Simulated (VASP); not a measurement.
A run of VASP 6.6.1 is set up as follows.

Contents of INCAR:

```
ALGO     = Normal         # electronic algorithm
DIPOL    = 0.5 0.5 0.501
EDIFF    = 1E-6           # SCF threshold, eV
ENCUT    = 400            # plane-wave cutoff, eV
GGA      = PS             # functional
GGA_COMPAT= F            
IDIPOL   = 3            
ISIF     = 2              # what is computed and relaxed
ISMEAR   = 0              # smearing method
IVDW     = 13             # dispersion correction
LASPH    = T              # aspherical terms in the spheres
LCHARG   = T              # write CHGCAR
LDIPOL   = T            
LELF     = T              # ELF
LREAL    = F              # projectors in reciprocal space
LVACPOTAV= T            
LVHAR    = T            
LWAVE    = F              # write WAVECAR
NBANDS   = 35             # bands
NELM     = 120            # most SCF steps
NELMDL   = -8           
PREC     = Accurate       # precision mode
SIGMA    = 0.04           # smearing width, eV
```

The input KPOINTS:

```
k-points
0
Gamma
  12 12 1
```

POSCAR

```
Te3MoWSe
1.0
    3.4095353307      0.0000000000      0.0000000000
   -1.7047676654      2.9527442115      0.0000000000
    0.0000000000      0.0000000000     25.3000000000
Te Mo Se W
3 1 1 1
Direct
    0.6666666667      0.3333333333      0.2843930649
    0.6666666667      0.3333333333      0.4291685743
    0.6666666667      0.3333333333      0.7150245023
    0.3333333333      0.6666666667      0.3567677730
    0.6666666667      0.3333333333      0.5783745973
    0.3333333333      0.6666666667      0.6418050850
```

Potentials or basis: VASP PAW PBE potentials, release 64 (Te, Mo_sv, Se, W_sv).

Run with:

```console
$ cat potpaw_PBE.64/Te/POTCAR potpaw_PBE.64/Mo_sv/POTCAR potpaw_PBE.64/Se/POTCAR potpaw_PBE.64/W_sv/POTCAR > POTCAR
$ mpirun -np 1 vasp_std > vasp.out
```

**Question.** Predict the band gap on the k mesh.

**Answer.** 0.96 eV (least direct gap 0.98 eV).

**Question.** What does it give for the largest force?

**Answer.** 0.048 eV/Å.

Forces on the atoms (eV/Å):
```
Te   0.000  0.000 -0.031
Te   0.000  0.000  0.028
Te   0.000  0.000  0.041
Mo   0.000  0.000 -0.002
Se   0.000  0.000 -0.048
W    0.000  0.000  0.014
```

Caveat: the PAW data sets were made with another functional, which shifts forces and pressure a little; spin-orbit coupling is left out, which moves the levels of the heavy elements.

Cost: the PBEsol+D4 single point behind this (6 atoms in its input) took 6.2 min of wall time on one MPI rank of Intel Xeon 8481C. The host was shared, so the time is rough.
